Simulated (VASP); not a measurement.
Write the native input for VASP 6.6.1 that does the following.

```yaml
Task: single point
Functional: LDA
Potentials_or_basis: VASP PAW LDA potentials, release 64 (O, Cr_pv)
Cutoff: 520 eV
k_mesh: 8 × 14 × 2
Occupations: gaussian, width 0.1 eV
Spin: no spin polarisation
Dipole_correction: no
Further_INCAR_settings: ALGO = Normal; EDIFF = 1e-07; NBANDS = 33
```

The structure of CrO2 lies in POSCAR:

```
CrO2
1.0
    4.6051546968      0.0000000000     -0.0022956636
    0.0000000000      2.6807950873      0.0000000000
   -0.0754390063      0.0000000000     25.6055530402
O Cr
4 2
Direct
    0.0905281087      0.7500000000      0.4537114086
    0.9094718913      0.2500000000      0.5462885914
    0.5887868243      0.2500000000      0.4645642480
    0.4112131757      0.7500000000      0.5354357520
    0.7827567289      0.7500000000      0.5019039637
    0.2172432711      0.2500000000      0.4980960363
```

The input as run:

INCAR

```
ALGO     = Normal         # electronic algorithm
EDIFF    = 1E-7           # SCF threshold, eV
ENCUT    = 520            # plane-wave cutoff, eV
GGA      = CA             # functional
ISIF     = 2              # what is computed and relaxed
ISMEAR   = 0              # smearing method
LASPH    = T              # aspherical terms in the spheres
LCHARG   = F              # write CHGCAR
LREAL    = F              # projectors in reciprocal space
LWAVE    = F              # write WAVECAR
NBANDS   = 33             # bands
NELM     = 80             # most SCF steps
PREC     = Accurate       # precision mode
SIGMA    = 0.1            # smearing width, eV
```

KPOINTS

```
k-points
0
Gamma
  8 14 2
```

Potentials or basis: VASP PAW LDA potentials, release 64 (O, Cr_pv).

Command:

```bash
$ cat potpaw_LDA.64/O/POTCAR potpaw_LDA.64/Cr_pv/POTCAR > POTCAR
$ mpirun -np 1 vasp_std > vasp.out
```

It gave:

* Largest force: 0.175 eV/Å
* Band gap on the k mesh: zero (bands 24 and 25 overlap by 0.17 eV)

Caveat: the run has no spin polarisation; semilocal functionals often make such compounds metallic where correlation or magnetic order opens a gap, which also shifts bond lengths.

It took 38 min on 1 thread of Intel Xeon 8259CL (shared host), peak memory 0.76 GiB.
